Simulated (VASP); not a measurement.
# Ga12O19 (a cell with a defect) in VASP: a series of runs, part 3 of 3

VASP 6.6.1. Earlier steps stand in the parts before.

### Step 6. Single point, PBE0

POSCAR reads:

```
Ga12O19
1.0
    0.0000000000      9.2496621800      0.0000000000
   -1.3977182400      0.0000000000      5.7085775500
    6.2279771500     -1.5416103600      0.0067278600
Ga O
12 19
Direct
    0.1182776200      0.6621477200      0.6745208500
    0.2135282100      0.3322630300      0.2838169700
    0.2924686000      0.2024184400      0.7984144700
    0.0290691900      0.7841209400      0.1323882400
    0.4568061400      0.6806550600      0.7023948200
    0.5452606200      0.3474475400      0.3137237400
    0.6407595800      0.2046342100      0.8731073700
    0.3744752100      0.8068470900      0.1834208000
    0.7780137500      0.6684867500      0.6993702600
    0.8941245900      0.2620303600      0.3121583800
    0.9533583000      0.1607937400      0.7661649600
    0.7149379100      0.8268430900      0.2288296500
    0.1915218600      0.6993593600      0.0114903200
    0.1501293200      0.2477667600      0.9539161300
    0.2695140300      0.4213211600      0.6218682100
    0.0659200200      0.5781842700      0.3416876800
    0.0711628000      0.0976656100      0.2819985200
    0.2867707300      0.8836380400      0.6946039500
    0.5165801300      0.7542980600      0.0271232300
    0.4749054200      0.3050355700      0.9760865300
    0.6078376300      0.4187555900      0.6555435600
    0.3973024000      0.5884005800      0.3670013300
    0.3831675700      0.1246493700      0.2968010700
    0.6154819000      0.8987686500      0.7005542100
    0.8242116200      0.7178914800      0.0227814800
    0.8449674600      0.2590341200      0.9767761900
    0.9466110900      0.4258094900      0.6269153200
    0.7088122400      0.5893406600      0.3776691600
    0.6835294700      0.1442171500      0.1970676800
    0.9722106600      0.8488599800      0.7966176400
    0.8700900500      1.0023170700      0.4640583400
```

INCAR.step1 reads:

```
SYSTEM = Ga12O19
ALGO     = Normal         ! electronic algorithm
EDIFF    = 1E-5           ! SCF threshold, eV
ENCUT    = 520            ! plane-wave cutoff, eV
GGA      = PE             ! functional
GGA_COMPAT= .False.      
ISIF     = 2              ! what is computed and relaxed
ISMEAR   = -1             ! smearing method
LASPH    = .True.         ! aspherical terms in the spheres
LCHARG   = .False.        ! write CHGCAR
LREAL    = Auto         
LWAVE    = .True.         ! write WAVECAR
NBANDS   = 156            ! bands
NELECT   = 272.0        
NELM     = 120            ! most SCF steps
PREC     = Accurate       ! precision mode
SIGMA    = 0.01           ! smearing width, eV
```

INCAR.step2 reads:

```
SYSTEM = Ga12O19
AEXX     = 0.25           ! exact-exchange fraction
ALGO     = Normal         ! electronic algorithm
EDIFF    = 1E-6           ! SCF threshold, eV
ENCUT    = 520            ! plane-wave cutoff, eV
GGA      = PE             ! functional
GGA_COMPAT= .False.      
ISIF     = 2              ! what is computed and relaxed
ISMEAR   = -1             ! smearing method
ISTART   = 1            
LASPH    = .True.         ! aspherical terms in the spheres
LCHARG   = .False.        ! write CHGCAR
LHFCALC  = .True.         ! exact exchange
LREAL    = Auto         
LWAVE    = .False.        ! write WAVECAR
NBANDS   = 156            ! bands
NELECT   = 272.0        
NELM     = 120            ! most SCF steps
PREC     = Accurate       ! precision mode
PRECFOCK = Fast         
SIGMA    = 0.01           ! smearing width, eV
```

KPOINTS reads:

```
k-points
0
Gamma
  1 1 1
  0 0 0
```

Potentials or basis: VASP PAW PBE potentials, release 64 (Ga_d, O).

Launch:

```sh
> cat potpaw_PBE.64/Ga_d/POTCAR potpaw_PBE.64/O/POTCAR > POTCAR
> cp INCAR.step1 INCAR
> mpirun -np 1 vasp_gam > vasp.out
> cp INCAR.step2 INCAR
> mpirun -np 1 vasp_gam > vasp.out
```

It took 11 min on 1 thread of Oxide Virtual Turin-like, shared host; peak memory 0.4 GiB.

It converged, with:

* Free energy: -233.7066 eV
* Largest force: 0.252 eV/Å

Forces on the atoms (eV/Å):
```
Ga   0.038 -0.059 -0.021
Ga   0.060 -0.108 -0.087
Ga   0.082  0.026  0.082
Ga  -0.014 -0.009  0.011
Ga  -0.028  0.034  0.067
Ga  -0.058  0.059  0.010
Ga   0.053  0.026 -0.019
Ga  -0.083 -0.052 -0.076
Ga   0.005  0.036  0.048
Ga   0.086 -0.001 -0.177
Ga   0.065 -0.034 -0.065
Ga  -0.061  0.186 -0.016
O    0.093  0.015  0.188
O   -0.077  0.144 -0.027
O    0.136 -0.043  0.001
O   -0.011  0.143 -0.017
O   -0.194 -0.090  0.046
O    0.126 -0.017  0.030
O    0.059 -0.144  0.028
O   -0.085  0.020 -0.216
O    0.004 -0.022  0.111
O   -0.090  0.074 -0.023
O   -0.158  0.052 -0.027
O    0.247 -0.048 -0.005
O    0.023  0.088  0.144
O   -0.101 -0.109 -0.146
O   -0.076  0.009 -0.089
O    0.020 -0.110  0.080
O    0.166  0.060  0.061
O   -0.186 -0.022 -0.046
O   -0.041 -0.101  0.150
```

Levels at points of the mesh, in eV from the Fermi level:
| k point | band 134 | band 135 | band 136 | band 137 | band 138 | band 139 |
| --- | --- | --- | --- | --- | --- | --- |
| (0.00, 0.00, 0.00) | -0.76 | -0.68 | -0.26 | 3.97 | 7.14 | 7.32 |

Caveat: the k points lie up to 1.10 Å⁻¹ apart, too coarse for converged energies, forces and pressures; the cell carries a net charge on a neutralising background, which shifts energy and pressure; the cell is charged against a uniform background, so pressure and absolute levels hang on convention; the PAW data sets were made with another functional, which shifts forces and pressure a little.

### Step 7. Single point, PBE0

POSCAR reads:

```
Ga12O19
1.0
    0.0000000000      9.2496621800      0.0000000000
   -1.3977182400      0.0000000000      5.7085775500
    6.2279771500     -1.5416103600      0.0067278600
Ga O
12 19
Direct
    0.0868200000      0.7341486600      0.6674045400
    0.2285861200      0.3414968900      0.2943937600
    0.3105392300      0.2082189500      0.8050057600
    0.0233497700      0.8212025500      0.1940973100
    0.4463633200      0.6768425700      0.6941568100
    0.5579031000      0.3418033700      0.3198177400
    0.6449948700      0.2073466800      0.8406263700
    0.3606661100      0.8080828900      0.1731509200
    0.7773182200      0.6700123000      0.7193944700
    0.9055671200      0.3155945500      0.3091745000
    0.9747238400      0.1824842700      0.7839728400
    0.6964535300      0.8161180900      0.2146842400
    0.1703894900      0.7326475300      0.0303536100
    0.1708627600      0.2713924400      0.9606697600
    0.2955340500      0.4152856200      0.6262650400
    0.0695658300      0.5690943100      0.3546650200
    0.0645117800      0.1375258800      0.2415710700
    0.2854205700      0.8860052700      0.7076449500
    0.5063578200      0.7452053500      0.0209830900
    0.5003924500      0.2790164200      0.9928757400
    0.6104837200      0.4246489800      0.6539536300
    0.3993375400      0.5878302500      0.3580614900
    0.3948022900      0.1226318800      0.3031607700
    0.6116388000      0.8936150800      0.7055081900
    0.8240292300      0.7153308000      0.0469415900
    0.8399150500      0.2735444900      0.9773536300
    0.9362712600      0.4368119000      0.6356732100
    0.7161848300      0.6004861300      0.3874363500
    0.7194122300      0.1366446400      0.2885902600
    0.9466468200      0.8781453500      0.8268904200
    0.9867262100      0.9638383200      0.5030753600
```

INCAR.step1 reads:

```
SYSTEM = Ga12O19
PREC     = Accurate       ! precision mode
ENCUT    = 520            ! plane-wave cutoff, eV
EDIFF    = 1E-5           ! SCF threshold, eV
ISMEAR   = -1             ! smearing method
SIGMA    = 0.01           ! smearing width, eV
LREAL    = Auto         
LASPH    = .TRUE.         ! aspherical terms in the spheres
NELM     = 120            ! most SCF steps
ALGO     = Normal         ! electronic algorithm
ISIF     = 2              ! what is computed and relaxed
LWAVE    = .TRUE.         ! write WAVECAR
LCHARG   = .FALSE.        ! write CHGCAR
NBANDS   = 156            ! bands
GGA      = PE             ! functional
NELECT   = 272.0        
GGA_COMPAT= .FALSE.
```

INCAR.step2 reads:

```
SYSTEM = Ga12O19
PREC     = Accurate       ! precision mode
ENCUT    = 520            ! plane-wave cutoff, eV
EDIFF    = 1E-6           ! SCF threshold, eV
ISMEAR   = -1             ! smearing method
SIGMA    = 0.01           ! smearing width, eV
LREAL    = Auto         
LASPH    = .TRUE.         ! aspherical terms in the spheres
NELM     = 120            ! most SCF steps
ALGO     = Normal         ! electronic algorithm
ISIF     = 2              ! what is computed and relaxed
LWAVE    = .FALSE.        ! write WAVECAR
LCHARG   = .FALSE.        ! write CHGCAR
GGA      = PE             ! functional
LHFCALC  = .TRUE.         ! exact exchange
AEXX     = 0.25           ! exact-exchange fraction
PRECFOCK = Fast         
NBANDS   = 156            ! bands
ISTART   = 1            
NELECT   = 272.0        
GGA_COMPAT= .FALSE.
```

KPOINTS reads:

```
Automatic mesh
0
G
  1 1 1
  0 0 0
```

Potentials or basis: VASP PAW PBE potentials, release 64 (Ga_d, O).

Launch:

```sh
> cat potpaw_PBE.64/Ga_d/POTCAR potpaw_PBE.64/O/POTCAR > POTCAR
> cp INCAR.step1 INCAR
> mpirun -np 1 vasp_gam > vasp.out
> cp INCAR.step2 INCAR
> mpirun -np 1 vasp_gam > vasp.out
```

OUTCAR:

```text
SYSTEM = Ga12O19
   PREC = Accurate
   ENCUT = 520
   EDIFF = 1E-6
   ISMEAR = -1
   LREAL = Auto
   LASPH = .TRUE.
   NELM = 120
   ISIF = 2
   GGA = PE
   LHFCALC = .TRUE.
   AEXX = 0.25
   PRECFOCK = Fast
   ISTART = 1
   NELECT = 272.0

 ion  position               nearest neighbor table
   1  0.087  0.734  0.667-  30 1.92  18 1.98  16 1.99  31 1.99  27 2.18  13 2.27  11 2.84
   2  0.229  0.341  0.294-  17 1.85  23 2.00  15 2.01  14 2.02  16 2.03  22 2.04
   3  0.311  0.208  0.805-  14 1.80  15 1.84  18 1.85  20 1.86
   4  0.023  0.821  0.194-  17 1.84  25 1.89  13 1.91  16 1.98  31 2.08  30 2.39
   5  0.446  0.677  0.694-  18 1.94  24 1.97  15 1.97  19 1.98  22 2.04  21 2.14
   6  0.558  0.342  0.320-  29 1.94  23 1.95  20 1.98  28 2.01  21 2.02  22 2.08
   7  0.645  0.207  0.841-  26 1.80  20 1.83  24 1.84  21 1.92
   8  0.361  0.808  0.173-  13 1.78  19 1.84  23 1.84  22 1.93
   9  0.777  0.670  0.719-  30 1.88  25 2.00  28 2.01  21 2.01  24 2.02  27 2.09
  10  0.906  0.316  0.309-  17 1.88  29 1.98  27 2.00  26 2.02  16 2.05
  11  0.975  0.182  0.784-  14 1.89  30 1.90  27 1.94  26 1.95  31 1.99   1 2.84
  12  0.696  0.816  0.215-  25 1.79  29 1.83  28 1.85  19 1.88
  13  0.170  0.733  0.030-   8 1.78   4 1.91   1 2.27
  14  0.171  0.271  0.961-   3 1.80  11 1.89   2 2.02
  15  0.296  0.415  0.626-   3 1.84   5 1.97   2 2.01
  16  0.070  0.569  0.355-   4 1.98   1 1.99   2 2.03  10 2.05
  17  0.065  0.138  0.242-   4 1.84   2 1.85  10 1.88
  18  0.285  0.886  0.708-   3 1.85   5 1.94   1 1.98
  19  0.506  0.745  0.021-   8 1.84  12 1.88   5 1.98
  20  0.500  0.279  0.993-   7 1.83   3 1.86   6 1.98
  21  0.610  0.425  0.654-   7 1.92   9 2.01   6 2.02   5 2.14
  22  0.399  0.588  0.358-   8 1.93   5 2.04   2 2.04   6 2.08
  23  0.395  0.123  0.303-   8 1.84   6 1.95   2 2.00
  24  0.612  0.894  0.706-   7 1.84   5 1.97   9 2.02
  25  0.824  0.715  0.047-  12 1.79   4 1.89   9 2.00
  26  0.840  0.274  0.977-   7 1.80  11 1.95  10 2.02
  27  0.936  0.437  0.636-  11 1.94  10 2.00   9 2.09   1 2.18
  28  0.716  0.600  0.387-  12 1.85   6 2.01   9 2.01
  29  0.719  0.137  0.289-  12 1.83   6 1.94  10 1.98
  30  0.947  0.878  0.827-   9 1.88  11 1.90   1 1.92   4 2.39
  31  0.987  0.964  0.503-  11 1.99   1 1.99   4 2.08

  LATTYP: Found a triclinic cell.
 ALAT       =     5.8771994966
 B/A-ratio  =     1.6412011407
 C/A-ratio  =     2.7541529852
 COS(alpha) =     0.0064926560
 COS(beta)  =     0.5439765005
 COS(gamma) =     0.7621873503

  Lattice vectors:

 A1 = (   1.3977182400,   0.0000000000,  -5.7085775500)
 A2 = (   7.6256953900,  -1.5416103600,  -5.7018496900)
 A3 = (  -9.6605178200,  -6.1664414600, -11.4306108200)

Analysis of symmetry for initial positions (statically):
=====================================================================
 Subroutine PRICEL returns:
 Original cell was already a primitive cell.

 Routine SETGRP: Setting up the symmetry group for a
 triclinic supercell.

 Subroutine GETGRP returns: Found  1 space group operations
 (whereof  1 operations were pure point group operations)
 out of a pool of  2 trial point group operations.

The static configuration has the point symmetry C_1 .

Analysis of symmetry for dynamics (positions and initial velocities):
=====================================================================
 Subroutine PRICEL returns:
 Original cell was already a primitive cell.

 Routine SETGRP: Setting up the symmetry group for a
 triclinic supercell.

[... 127 lines left out ...]
   NGXF,Y,Z  is equivalent  to a cutoff of  25.16, 27.16, 24.87 a.u.
 SYSTEM =  Ga12O19
   PREC   = accura    normal or accurate (medium, high low for compatibility)
   ISTART =      1    job   : 0-new  1-cont  2-samecut
   ICHARG =      0    charge: 1-file 2-atom 10-const
   ISPIN  =      1    spin polarized calculation?
   LNONCOLLINEAR =      F non collinear calculations
   LSORBIT =      F    spin-orbit coupling
   LASPH  =      T    aspherical Exc in radial PAW
   ENCUT  =  520.0 eV  38.22 Ry    6.18 a.u.  17.20 10.93 11.93*2*pi/ulx,y,z
   NELM   =    120;   NELMIN=  2; NELMDL=  0     # of ELM steps
   EDIFF  = 0.1E-05   stopping-criterion for ELM
   LREAL  =      T    real-space projection
   EDIFFG = 0.1E-04   stopping-criterion for IOM
   NSW    =      0    number of steps for IOM
   IBRION =     -1    ionic relax: 0-MD 1-quasi-New 2-CG
   NFREE  =      0    steps in history (QN), initial steepest desc. (CG)
   ISIF   =      2    stress and relaxation
   ISYM   =      3    0-nonsym 1-usesym 2-fastsym
   POTIM  = 0.5000    time-step for ionic-motion
   TEBEG  =    0.0;   TEEND  =   0.0 temperature during run
   PSTRESS=    0.0 pullay stress
   NELECT =     272.0000    total number of electrons
   NUPDOWN=      -1.0000    fix difference up-down
   EMIN   =  10.00;   EMAX   =-10.00  energy-range for DOS
   EFERMI =   0.00;   METHOD = LEGACY
   ISMEAR =    -1;   SIGMA  =   0.01  broadening in eV -4-tet -1-fermi 0-gaus
   EFERMI_NEDOS =   21; number of points for ismear=-14 and -15
   IALGO  =     38    algorithm
   IMIX   =      1    mixing-type and parameters
     AMIX     =   0.40;   BMIX     =  1.00
     AMIX_MAG =   1.60;   BMIX_MAG =  1.00
  volume/ion in A,a.u.               =      10.61        71.61
  Fermi-wavevector in a.u.,A,eV,Ry     =   1.536594  2.903742 32.125021  2.361122
  Thomas-Fermi vector in A             =   2.643221
   LORBIT       =      0    0 simple, 1 ext, 2 COOP (PROOUT), +10 PAW based schemes
   GGA     = PE    functional components
   LHFCALC =     T    Hartree Fock is set to
   PRECFOCK=fast      Normal, Fast or Accurate (Low or Medium for compatibility)
   ENCUT4O =  -1.0   cutoff for four orbital integrals eV
   NKREDX  =     1    reduce k-point grid by
   NKREDY  =     1    reduce k-point grid by
   NKREDZ  =     1    reduce k-point grid by
   AEXX    =    0.2500 exact exchange contribution
   HFSCREEN=    0.0000 screening length (either q_TF or 0.3 A-1)
   HFSCREENC=   0.0000 screening length for correlation (either q_TF or 0.3 A-1)
   ENCUTFOCK=  -1.0 apply spherical cutoff to Coloumb kernel
   IVDW    =     0    specifies the selected vdW correction
   LEPSILON=     F    determine dielectric tensor
   LRPA    =     F    only Hartree local field effects (RPA)
 non-spin polarized calculation
  energy-cutoff  :      520.00
  volume of cell :      328.94
 maximum number of plane-waves:      4413
 NGX is ok and might be reduce to    70

 number of electron     271.9999989 magnetization

 Free energy of the ion-electron system (eV)
  ---------------------------------------------------
  ext. energy  EPLUGINS =         0.00000000
  ---------------------------------------------------
  free energy    TOTEN  =      -232.76743452 eV

  energy without entropy =     -232.76743452  energy(sigma->0) =     -232.76743452

 E-fermi :   3.7881     XC(G=0):  -9.0600

 val. band max:        3.4981485114   @ k =   0.0000   0.0000   0.0000
 cond. band min:       6.8087590610   @ k =   0.0000   0.0000   0.0000
 fundamental gap:      3.3106105496
 Fermi energy:         3.7880658465

 k-point     1 :       0.0000    0.0000    0.0000
  band No.  band energies     occupation
      1     -18.3943      2.00000
      2     -17.6940      2.00000
      3     -17.5333      2.00000
      4     -17.3410      2.00000
      5     -17.2464      2.00000
      6     -17.2351      2.00000
[... 140 lines left out ...]
    147      12.1123      0.00000
    148      12.3927      0.00000
 [bands above 148 left out]

------------------------ aborting loop because EDIFF is reached ----------------------------------------

  FORCE on cell =-STRESS in cart. coord.  units (eV):
  Direction    XX          YY          ZZ          XY          YZ          ZX
  --------------------------------------------------------------------------------------
  -------------------------------------------------------------------------------------
  Total       10.6434835     17.5851280     27.0648638     -6.7364825     -4.3003432    -11.2420305
  in kB       51.8416400     85.6525851    131.8259127    -32.8116543    -20.9458532    -54.7570068
  external PRESSURE =      89.7733793 kB  Pullay stress =       0.0000000 kB

 VOLUME and BASIS-vectors are now :
 -----------------------------------------------------------------------------
  energy-cutoff  :      520.00
  volume of cell :      328.94
      direct lattice vectors                 reciprocal lattice vectors
     0.000000000  9.249662180  0.000000000     0.026753887  0.108112056  0.006550563
    -1.397718240  0.000000000  5.708577550    -0.000189185  0.000000000  0.175128666
     6.227977150 -1.541610360  0.006727860     0.160523321  0.000000000  0.039303377

 POSITION                                       TOTAL-FORCE (eV/Angst)
 -----------------------------------------------------------------------------------
      3.13045     -0.22582      4.19543        -0.065420     -0.188281      0.151051
      1.35616      1.66050      1.95144         0.003261     -0.166310     -0.069455
      4.72253      1.63138      1.19405         0.066593     -0.106486      0.064912
      0.06102     -0.08324      4.68920        -0.098001     -0.041575      0.054362
      3.37716      3.05859      3.86848        -0.023633     -0.054765      0.010921
      1.51407      4.66738      1.95336         0.014096      0.036756     -0.003179
[... 23 lines left out ...]
      3.92245      7.48142      5.01852        -0.354157      0.067576     -0.079647
      1.78597      8.35134      5.50553         0.152551      0.071937      0.010841
 -----------------------------------------------------------------------------------
    total drift:                                0.008920     -0.002896     -0.007968

  FREE ENERGIE OF THE ION-ELECTRON SYSTEM (eV)
  ---------------------------------------------------
  free  energy   TOTEN  =      -232.7674345205 eV

  energy  without entropy=     -232.7674345205  energy(sigma->0) =     -232.76743452
```

Wall time 10 min (1 thread of Oxide Virtual Turin-like, shared host); peak memory 0.41 GiB.

Results:

- Free energy: -232.7674 eV
- Largest force: 0.369 eV/Å

Forces on the atoms (eV/Å):
```
Ga  -0.065 -0.188  0.151
Ga   0.003 -0.166 -0.069
Ga   0.067 -0.106  0.065
Ga  -0.098 -0.042  0.054
Ga  -0.024 -0.055  0.011
Ga   0.014  0.037 -0.003
Ga   0.008  0.050  0.032
Ga  -0.038 -0.054 -0.036
Ga   0.065  0.119  0.081
Ga  -0.003  0.164 -0.086
Ga   0.115  0.028 -0.094
Ga  -0.110  0.158 -0.117
O    0.177  0.173  0.160
O   -0.138  0.145 -0.105
O    0.150  0.151 -0.086
O    0.049 -0.025  0.019
O    0.142 -0.083  0.033
O    0.055 -0.002  0.074
O    0.125 -0.088  0.093
O   -0.111  0.047 -0.107
O    0.089  0.024 -0.002
O   -0.088  0.002 -0.021
O   -0.174  0.036 -0.043
O    0.180 -0.034  0.059
O    0.096 -0.108  0.169
O   -0.097 -0.179 -0.087
O   -0.057  0.024 -0.098
O   -0.121 -0.126  0.085
O   -0.012 -0.039 -0.060
O   -0.354  0.068 -0.080
O    0.153  0.072  0.011
```

Levels at points of the mesh, in eV from the Fermi level:
| k point | band 132 | band 133 | band 134 | band 135 | band 136 | band 137 | band 138 | band 139 | band 140 | band 141 |
| --- | --- | --- | --- | --- | --- | --- | --- | --- | --- | --- |
| (0.00, 0.00, 0.00) | -1.74 | -1.60 | -1.59 | -1.31 | -0.29 | 3.02 | 6.10 | 6.36 | 6.72 | 7.10 |

Caveat: the k points lie up to 1.10 Å⁻¹ apart, too coarse for converged energies, forces and pressures; the cell carries a net charge on a neutralising background, which shifts energy and pressure; the cell is charged against a uniform background, so pressure and absolute levels hang on convention; the PAW data sets were made with another functional, which shifts forces and pressure a little.
